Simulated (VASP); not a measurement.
# NbH2 (Fm-3m) in VASP: further runs

The runs below take NbH2 through single point, with r2SCAN.

Program: VASP 6.6.1. These are calculated values, not measurements. Logs are shortened: lines on timing, memory, paths and dates and some standing lists are left out, and cuts for length are marked.

## Step 1: The cell of the first run

Symmetry: Fm-3m, No. 225, cubic system. The conventional cell has a = 4.549 Å, b = 4.549 Å, c = 4.549 Å, α = 90.00°, β = 90.00°, γ = 90.00°. Within 2.6 Å of Nb (site symmetry m-3m) lie 8 H at 1.97 Å. Within 2.6 Å of H (site symmetry -43m) lie 4 Nb at 1.97 Å and 6 H at 2.27 Å.

## Step 2: Single point, r2SCAN

File POSCAR:

```
NbH2
1.0
    0.0000000000      2.2743415610      2.2743415610
    2.2743415610      0.0000000000      2.2743415610
    2.2743415610      2.2743415610      0.0000000000
Nb H
1 2
Direct
    0.0000000000      0.0000000000      0.0000000000
    0.2500000000      0.2500000000      0.2500000000
    0.7500000000      0.7500000000      0.7500000000
```

File INCAR.step1:

```
SYSTEM = NbH2
PREC     = Accurate       ! precision mode
ENCUT    = 520            ! plane-wave cutoff, eV
ISMEAR   = -1             ! smearing method
SIGMA    = 0.1            ! smearing width, eV
LREAL    = .FALSE.        ! projectors in reciprocal space
LASPH    = .TRUE.         ! aspherical terms in the spheres
NELM     = 100            ! most SCF steps
NBANDS   = 14             ! bands
GGA      = PE             ! functional
ALGO     = Normal         ! electronic algorithm
EDIFF    = 1E-4           ! SCF threshold, eV
LWAVE    = .TRUE.         ! write WAVECAR
LCHARG   = .FALSE.        ! write CHGCAR
```

File INCAR.step2:

```
SYSTEM = NbH2
PREC     = Accurate       ! precision mode
ENCUT    = 520            ! plane-wave cutoff, eV
EDIFF    = 1E-6           ! SCF threshold, eV
ISMEAR   = -1             ! smearing method
SIGMA    = 0.1            ! smearing width, eV
LREAL    = .FALSE.        ! projectors in reciprocal space
LASPH    = .TRUE.         ! aspherical terms in the spheres
NELM     = 100            ! most SCF steps
ALGO     = Normal         ! electronic algorithm
ISIF     = 2              ! what is computed and relaxed
LWAVE    = .FALSE.        ! write WAVECAR
LCHARG   = .FALSE.        ! write CHGCAR
METAGGA  = R2SCAN         ! meta-GGA
LMIXTAU  = .TRUE.       
NBANDS   = 14             ! bands
ISTART   = 1
```

File KPOINTS:

```
regular mesh
0
G
  12 12 12
  0 0 0
```

Potentials or basis: VASP PAW PBE potentials, release 64 (Nb_sv, H).

The run is started by

```
cat potpaw_PBE.64/Nb_sv/POTCAR potpaw_PBE.64/H/POTCAR > POTCAR
cp INCAR.step1 INCAR
mpirun -np 1 vasp_std > vasp.out
cp INCAR.step2 INCAR
mpirun -np 1 vasp_std > vasp.out
```

OUTCAR:

```text
SYSTEM = NbH2
   PREC = Accurate
   ENCUT = 520
   EDIFF = 1E-6
   ISMEAR = -1
   LREAL = .FALSE.
   LASPH = .TRUE.
   NELM = 100
   ISIF = 2
   METAGGA = R2SCAN
   ISTART = 1

 ion  position               nearest neighbor table
   1  0.000  0.000  0.000-
   2  0.250  0.250  0.250-
   3  0.750  0.750  0.750-

  LATTYP: Found a face centered cubic cell.
 ALAT       =     4.5486831220

  Lattice vectors:

 A1 = (   0.0000000000,   2.2743415610,   2.2743415610)
 A2 = (   2.2743415610,   0.0000000000,   2.2743415610)
 A3 = (   2.2743415610,   2.2743415610,   0.0000000000)

Analysis of symmetry for initial positions (statically):
=====================================================================
 Subroutine PRICEL returns:
 Original cell was already a primitive cell.

 Routine SETGRP: Setting up the symmetry group for a
 face centered cubic supercell.

 Subroutine GETGRP returns: Found 48 space group operations
 (whereof 48 operations were pure point group operations)
 out of a pool of 48 trial point group operations.

The static configuration has the point symmetry O_h .

Analysis of symmetry for dynamics (positions and initial velocities):
=====================================================================
 Subroutine PRICEL returns:
 Original cell was already a primitive cell.

 Routine SETGRP: Setting up the symmetry group for a
 face centered cubic supercell.

 Subroutine GETGRP returns: Found 48 space group operations
 (whereof 48 operations were pure point group operations)
 out of a pool of 48 trial point group operations.

The dynamic configuration has the point symmetry O_h .

 Subroutine INISYM returns: Found 48 space group operations
 (whereof 48 operations are pure point group operations),
 and found     1 'primitive' translations

----------------------------------------------------------------------------------------

                                     Primitive cell

  volume of cell :      23.5287

  direct lattice vectors                    reciprocal lattice vectors
     0.000000000  2.274341561  2.274341561    -0.219843848  0.219843848  0.219843848
     2.274341561  0.000000000  2.274341561     0.219843848 -0.219843848  0.219843848
     2.274341561  2.274341561  0.000000000     0.219843848  0.219843848 -0.219843848

  length of vectors
     3.216404681  3.216404681  3.216404681     0.380780714  0.380780714  0.380780714

  position of ions in fractional coordinates (direct lattice)
     0.000000000  0.000000000  0.000000000
     0.250000000  0.250000000  0.250000000
     0.750000000  0.750000000  0.750000000

  ion indices of the primitive-cell ions
   primitive index   ion index
                 1           1
                 2           2
                 3           3

----------------------------------------------------------------------------------------

 KPOINTS: regular mesh

Automatic generation of k-mesh.
 Grid dimensions read from file:
 generate k-points for:   12   12   12

 Generating k-lattice:

  Cartesian coordinates                     Fractional coordinates (reciprocal lattice)
    -0.018320321  0.018320321  0.018320321     0.083333333  0.000000000  0.000000000
     0.018320321 -0.018320321  0.018320321     0.000000000  0.083333333  0.000000000
     0.018320321  0.018320321 -0.018320321     0.000000000  0.000000000  0.083333333

  Length of vectors
     0.031731726  0.031731726  0.031731726

  Shift w.r.t. Gamma in fractional coordinates (k-lattice)
     0.000000000  0.000000000  0.000000000

 Subroutine IBZKPT returns following result:
 ===========================================

 Found     72 irreducible k-points:

 Following reciprocal coordinates:
            Coordinates               Weight
  0.000000  0.000000  0.000000      1.000000
  0.083333  0.000000  0.000000      8.000000
  0.166667  0.000000  0.000000      8.000000
  0.250000  0.000000  0.000000      8.000000
  0.333333  0.000000  0.000000      8.000000
  0.416667  0.000000  0.000000      8.000000
[... 16 lines left out ...]
  0.500000  0.166667  0.000000     24.000000
 -0.416667  0.166667  0.000000     24.000000
 [... further k-points ...]
   k-points           NKPTS =     72   k-points in BZ     NKDIM =     72   number of bands    NBANDS=     14
   number of dos      NEDOS =    301   number of ions     NIONS =      3
   total plane-waves  NPLWV =  13824
   dimension x,y,z NGX =    24 NGY =   24 NGZ =   24
   dimension x,y,z NGXF=    48 NGYF=   48 NGZF=   48
   ions per type =               1   2
   NGX,Y,Z   is equivalent  to a cutoff of  12.40, 12.40, 12.40 a.u.
   NGXF,Y,Z  is equivalent  to a cutoff of  24.81, 24.81, 24.81 a.u.
 SYSTEM =  NbH2
   PREC   = accura    normal or accurate (medium, high low for compatibility)
   ISTART =      1    job   : 0-new  1-cont  2-samecut
   ICHARG =      0    charge: 1-file 2-atom 10-const
   ISPIN  =      1    spin polarized calculation?
   LNONCOLLINEAR =      F non collinear calculations
   LSORBIT =      F    spin-orbit coupling
   LASPH  =      T    aspherical Exc in radial PAW
   ENCUT  =  520.0 eV  38.22 Ry    6.18 a.u.   5.98  5.98  5.98*2*pi/ulx,y,z
   NELM   =    100;   NELMIN=  2; NELMDL=  0     # of ELM steps
   EDIFF  = 0.1E-05   stopping-criterion for ELM
   LREAL  =      F    real-space projection
   EDIFFG = 0.1E-04   stopping-criterion for IOM
   NSW    =      0    number of steps for IOM
   IBRION =     -1    ionic relax: 0-MD 1-quasi-New 2-CG
   NFREE  =      0    steps in history (QN), initial steepest desc. (CG)
   ISIF   =      2    stress and relaxation
   ISYM   =      2    0-nonsym 1-usesym 2-fastsym
   POTIM  = 0.5000    time-step for ionic-motion
   TEBEG  =    0.0;   TEEND  =   0.0 temperature during run
   PSTRESS=    0.0 pullay stress
   NELECT =      15.0000    total number of electrons
   NUPDOWN=      -1.0000    fix difference up-down
   EMIN   =  10.00;   EMAX   =-10.00  energy-range for DOS
   EFERMI =   0.00;   METHOD = LEGACY
   ISMEAR =    -1;   SIGMA  =   0.10  broadening in eV -4-tet -1-fermi 0-gaus
   EFERMI_NEDOS =   21; number of points for ismear=-14 and -15
   IALGO  =     38    algorithm
   IMIX   =      4    mixing-type and parameters
     AMIX     =   0.40;   BMIX     =  1.00
     AMIX_MAG =   1.60;   BMIX_MAG =  1.00
  volume/ion in A,a.u.               =       7.84        52.93
  Fermi-wavevector in a.u.,A,eV,Ry     =   1.408985  2.662595 27.010795  1.985237
  Thomas-Fermi vector in A             =   2.531087
   LORBIT       =      0    0 simple, 1 ext, 2 COOP (PROOUT), +10 PAW based schemes
   METAGGA = R2SCAN    functional components
   LHFCALC =     F    Hartree Fock is set to
   AEXX    =    0.0000 exact exchange contribution
   IVDW    =     0    specifies the selected vdW correction
   LEPSILON=     F    determine dielectric tensor
   LRPA    =     F    only Hartree local field effects (RPA)
 non-spin polarized calculation
  energy-cutoff  :      520.00
  volume of cell :       23.53
 maximum number of plane-waves:       648
   NGX = 11   NGY = 11   NGZ = 11

 number of electron      14.9999999 magnetization

 Free energy of the ion-electron system (eV)
  ---------------------------------------------------
  ext. energy  EPLUGINS =         0.00000000
  ---------------------------------------------------
  free energy    TOTEN  =       -32.58205576 eV

  energy without entropy =      -32.54769922  energy(sigma->0) =      -32.56487749

 E-fermi :  10.2032     XC(G=0): -12.9928

 val. band max:       10.1937789915   @ k =   0.2500   0.1667   0.0000
 cond. band min:      10.2312834118   @ k =   0.1667   0.1667   0.0000
 fundamental gap:      0.0375044203
 Fermi energy:        10.2032369477

 k-point     1 :       0.0000    0.0000    0.0000
  band No.  band energies     occupation
      1     -47.1466      2.00000
      2     -22.1834      2.00000
      3     -22.1834      2.00000
      4     -22.1834      2.00000
      5      -1.2148      2.00000
      6       8.6356      2.00000
      7       8.7734      2.00000
      8       8.7734      2.00000
      9       8.7734      2.00000
     10      11.5266      0.00000
     11      11.5266      0.00000
     12      23.0658      0.00000
     13      24.3080      0.00000
     14      24.3080      0.00000

 k-point     2 :       0.0833    0.0000    0.0000
  band No.  band energies     occupation
      1     -47.1402      2.00000
      2     -22.2363      2.00000
      3     -22.1897      2.00000
      4     -22.1897      2.00000
      5      -1.0167      2.00000
      6       7.0054      2.00000
      7       8.8741      2.00000
      8       8.8741      2.00000
      9      10.6460      0.02360
     10      11.4439      0.00001
     11      11.4439      0.00001
     12      21.5444      0.00000
     13      24.6973      0.00000
     14      24.6973      0.00000

 k-point     3 :       0.1667    0.0000    0.0000
  band No.  band energies     occupation
      1     -47.1226      2.00000
      2     -22.3786      2.00000
      3     -22.2069      2.00000
      4     -22.2068      2.00000
      5      -0.4688      2.00000
      6       5.6414      2.00000
      7       9.1016      1.99997
      8       9.1016      1.99997
      9      11.3209      0.00003
     10      11.3209      0.00003
     11      12.6769      0.00000
     12      19.9563      0.00000
     13      25.7769      0.00000
     14      25.7769      0.00000
[... 324 lines left out ...]
 k-point    23 :       0.5000    0.1667    0.0000
  band No.  band energies     occupation
      1     -47.0422      2.00000
      2     -22.8563      2.00000
      3     -22.3929      2.00000
      4     -22.3152      2.00000
      5       1.7791      2.00000
      6       4.0777      2.00000
      7       8.0486      2.00000
      8       9.6362      1.99313
      9      13.0030      0.00000
     10      13.0355      0.00000
     11      16.4687      0.00000
     12      17.6401      0.00000
     13      20.3613      0.00000
     14      22.4430      0.00000

 k-point    24 :      -0.4167    0.1667    0.0000
  band No.  band energies     occupation
      1     -47.0406      2.00000
      2     -22.8612      2.00000
      3     -22.4174      2.00000
      4     -22.3014      2.00000
      5       1.7809      2.00000
      6       4.1641      2.00000
      7       8.0915      2.00000
      8       9.5859      1.99584
      9      12.5040      0.00000
     10      13.6617      0.00000
     11      16.2779      0.00000
     12      17.6709      0.00000
     13      19.9002      0.00000
     14      23.2751      0.00000

 [... further k-points ...]

------------------------ aborting loop because EDIFF is reached ----------------------------------------

  FORCE on cell =-STRESS in cart. coord.  units (eV):
  Direction    XX          YY          ZZ          XY          YZ          ZX
  --------------------------------------------------------------------------------------
  -------------------------------------------------------------------------------------
  Total       -0.0532113     -0.0532113     -0.0532113      0.0000000     -0.0000000     -0.0000000
  in kB       -3.6234083     -3.6234083     -3.6234083      0.0000000     -0.0000000     -0.0000000
  external PRESSURE =      -3.6234083 kB  Pullay stress =       0.0000000 kB

 VOLUME and BASIS-vectors are now :
 -----------------------------------------------------------------------------
  energy-cutoff  :      520.00
  volume of cell :       23.53
      direct lattice vectors                 reciprocal lattice vectors
     0.000000000  2.274341561  2.274341561    -0.219843848  0.219843848  0.219843848
     2.274341561  0.000000000  2.274341561     0.219843848 -0.219843848  0.219843848
     2.274341561  2.274341561  0.000000000     0.219843848  0.219843848 -0.219843848

 POSITION                                       TOTAL-FORCE (eV/Angst)
 -----------------------------------------------------------------------------------
      0.00000      0.00000      0.00000        -0.000000      0.000000      0.000000
      1.13717      1.13717      1.13717        -0.000000     -0.000000     -0.000000
      3.41151      3.41151      3.41151         0.000000      0.000000      0.000000
 -----------------------------------------------------------------------------------
    total drift:                               -0.000000      0.000000      0.000000

  FREE ENERGIE OF THE ION-ELECTRON SYSTEM (eV)
  ---------------------------------------------------
  free  energy   TOTEN  =       -32.5820557636 eV

  energy  without entropy=      -32.5476992228  energy(sigma->0) =      -32.56487749
```

Wall time 39 s (1 thread of Intel Xeon 6975P-C (Granite Rapids), shared host); peak memory 0.15 GiB.

What came out:

```yaml
Free_energy: -32.5821 eV
Pressure: -0.4 GPa
Band_gap_on_the_k_mesh: zero (an odd number of electrons rules out a gap without spin polarisation)
```

Caveat: the PAW data sets were made with another functional, which shifts forces and pressure a little; an odd number of electrons without spin polarisation forces a metal; a magnetic or distorted state may lie lower.

## Step 3: Single point, r2SCAN

This run uses another cell than the first one, of 7.37 Å³/atom.

File POSCAR:

```
NbH2
1.0
    0.0000000000      2.2279134000      2.2279134000
    2.2279134000      0.0000000000      2.2279134000
    2.2279134000      2.2279134000      0.0000000000
Nb H
1 2
Direct
    0.0000000000      0.0000000000      0.0000000000
    0.2500000000      0.2500000000      0.2500000000
    0.7500000000      0.7500000000      0.7500000000
```

File INCAR.step1:

```
ALGO = Normal
EDIFF = 1E-4
ENCUT = 520
GGA = PE
ISMEAR = -1
LASPH = T
LCHARG = F
LREAL = F
LWAVE = T
NBANDS = 14
NELM = 80
PREC = Accurate
SIGMA = 0.1
```

File INCAR.step2:

```
ALGO = Normal
EDIFF = 1E-6
ENCUT = 520
ISIF = 2
ISMEAR = -1
ISTART = 1
LASPH = T
LCHARG = F
LMIXTAU = T
LREAL = F
LWAVE = F
METAGGA = R2SCAN
NBANDS = 14
NELM = 80
PREC = Accurate
SIGMA = 0.1
```

File KPOINTS:

```
k-points
0
Gamma
  13 13 13
```

Potentials or basis: VASP PAW PBE potentials, release 64 (Nb_sv, H).

The run is started by

```
cat potpaw_PBE.64/Nb_sv/POTCAR potpaw_PBE.64/H/POTCAR > POTCAR
cp INCAR.step1 INCAR
mpirun -np 1 vasp_std > vasp.out
cp INCAR.step2 INCAR
mpirun -np 1 vasp_std > vasp.out
```

Run time: 35 s. Hardware: 1 thread of Intel Xeon 6975P-C (Granite Rapids), shared host; peak memory 0.16 GiB.

Results (log left out):

```
Free energy            : -32.5295 eV
Pressure               : 12.6 GPa
Band gap on the k mesh : zero (an odd number of electrons rules out a gap without spin polarisation)
```

Levels at points of the mesh, in eV from the Fermi level:
| k point | band 4 | band 5 | band 6 | band 7 | band 8 | band 9 | band 10 | band 11 | band 12 | band 13 |
| --- | --- | --- | --- | --- | --- | --- | --- | --- | --- | --- |
| (0.00, 0.00, 0.00) | -32.24 | -11.75 | -1.66 | -1.53 | -1.53 | -1.53 | 1.47 | 1.47 | 13.22 | 14.39 |

Caveat: the cell stands under pressure; the PAW data sets were made with another functional, which shifts forces and pressure a little; an odd number of electrons without spin polarisation forces a metal; a magnetic or distorted state may lie lower.

The gap in the log of VASP goes by the Fermi energy; the results here count the filled bands.